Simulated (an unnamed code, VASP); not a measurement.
In8SbAs7: VASP beside the unnamed code

```
In Sb As
1.0
    -6.14264    0.00000    6.14264
    -6.14264   -6.14264    0.00000
     0.00000   -6.14264    6.14264
In Sb As
8 1 7
Direct
  0.99556 0.51331 0.99556
  0.99556 0.99556 0.99556
  0.99906 0.50031 0.50031
  0.99556 0.99556 0.51331
  0.50031 0.50031 0.99906
  0.51331 0.99556 0.99556
  0.50031 0.50031 0.50031
  0.50031 0.99906 0.50031
  0.12500 0.12500 0.12500
  0.12548 0.62452 0.12548
  0.12548 0.12548 0.62452
  0.12548 0.62452 0.62452
  0.62452 0.12548 0.12548
  0.62452 0.62452 0.12548
  0.62452 0.12548 0.62452
  0.62500 0.62500 0.62500
```

Alike in both runs: functional PBEsol; k mesh 6 × 6 × 6; occupations gaussian, width 0.1 eV; no spin polarisation.

The unnamed code relaxed the structure, and its values are those at the end. VASP's run is a single point on that final structure, the one shown.

|  | VASP | unnamed code |
| --- | --- | --- |
| version | VASP 6.6.1 | unnamed code |
| potentials or method | VASP PAW PBE potentials, release 64 (In_d, Sb, As) | scalar-relativistic, plane waves, PAW |
| plane-wave cutoff (eV) | 500 | 420 |
| valence electrons in the cell | 144 | 224 |

```csv
,VASP,unnamed code,unnamed code less VASP
gap on the k mesh at the Fermi level (eV),none,none,-
pressure (GPa),0.1,0.0,-0.08
```

VASP's potentials were made for PBE, not for PBEsol. A gap of «none» marks a metal or a gap that the smearing closes. VASP's potentials hold 144 valence electrons a cell and the unnamed code's 224, so a difference there can come from the potentials and not from the codes.

Neither program's run includes spin-orbit coupling.

Time and hardware:

- unnamed code: 258 s of wall time on 4 threads of an Arm Neoverse N1, started by `dft run input.yaml --threads 4 --pin off --max-ram 10240MiB --backend cpu --events-out ev --progress --plain --runs-dir out`.

Each time is that of a single run on a host shared with other jobs, which can slow it. The unnamed code's time covers its whole relaxation, of 4 steps. The unnamed code was a development build. These times show the scale of the cost.
